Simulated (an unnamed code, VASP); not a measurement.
**CdTe4 in VASP and in the unnamed code**

Contents of INCAR:

```
SYSTEM = CdTe4
PREC = Accurate
ENCUT = 600
EDIFF = 1E-7
ISMEAR = 0
SIGMA = 0.1
LREAL = .FALSE.
LASPH = .TRUE.
NELM = 100
ALGO = Normal
ISIF = 3
LWAVE = .FALSE.
LCHARG = .FALSE.
GGA = PE
IBRION = 2
NSW = 90
EDIFFG = -0.04
```

KPOINTS

```
Automatic mesh
0
G
  4 4 4
  0 0 0
```

POSCAR

```
CdTe4
1.0
   -2.7187006400      2.7187006400      5.1403730500
    2.7187006400     -2.7187006400      5.1403730500
    2.7187006400      2.7187006400     -5.1403730500
Cd Te
1 4
Direct
    0.0000000000      0.0000000000      0.0000000000
    0.2450000000      0.2450000000      0.0000000000
    0.7550000000      0.7550000000      0.0000000000
    0.5000000000      0.0000000000      0.5000000000
    0.0000000000      0.5000000000      0.5000000000
```

Input for the unnamed code:

```yaml
crystal:
  lattice:
    - [-2.71870064, 2.71870064, 5.14037305]
    - [2.71870064, -2.71870064, 5.14037305]
    - [2.71870064, 2.71870064, -5.14037305]
  atoms:
    - { symbol: Cd, position: [0.0, 0.0, 0.0] }
    - { symbol: Te, position: [0.245, 0.245, 0.0] }
    - { symbol: Te, position: [0.755, 0.755, 0.0] }
    - { symbol: Te, position: [0.5, 0.0, 0.5] }
    - { symbol: Te, position: [0.0, 0.5, 0.5] }
basis:
  ecutwfc: 420
kpoints:
  mp_grid: { grid: [4, 4, 4] }
hamiltonian:
  xc: pbe
scf:
  occupations: { method: gaussian, width: 0.1 }
  lower_state_search: "off"
output:
  forces: true
  stress: true
  eigenvalues: true
relax:
  adjacent_minimum: "off"
  f_tol: 0.04
  max_steps: 70
  cell: { stress_tol: 0.4 }
```

Alike in both runs: task relaxation of cell and atoms; functional PBE; k mesh 4 × 4 × 4; occupations gaussian, width 0.1 eV; no spin polarisation.

```csv
,VASP,unnamed code
version,VASP 6.6.1,unnamed code
potentials or method,"VASP PAW PBE potentials, release 64 (Cd, Te)","scalar-relativistic, plane waves, PAW"
plane-wave cutoff (eV),600,420
valence electrons in the cell,36,84
```

|  | VASP | unnamed code | unnamed code less VASP |
| --- | --- | --- | --- |
| gap on the k mesh at the Fermi level, each at its own relaxed structure (eV) | none | none | - |
| relaxed volume (Å³/atom) | 31.53 | 31.50 | -0.023 |
| relaxed length of the cell vector where the two differ most in proportion (Å) | 6.174 | 6.172 | -0.0018 |

A gap of «none» marks a metal or a gap that the smearing closes. VASP's potentials hold 36 valence electrons a cell and the unnamed code's 84, so a difference there can come from the potentials and not from the codes.

Spin-orbit coupling is off throughout.

How long it took:

- unnamed code: 59 s of wall time on 1 thread of an Arm Neoverse V1, started by `dft run input.yaml --threads 1 --pin off --max-ram 2560MiB --backend cpu --events-out ev --progress --plain --runs-dir out`.

Each time is that of a single run on a shared host, so it is rough. The unnamed code's time covers its whole relaxation, of 9 steps. The unnamed code was a development build.
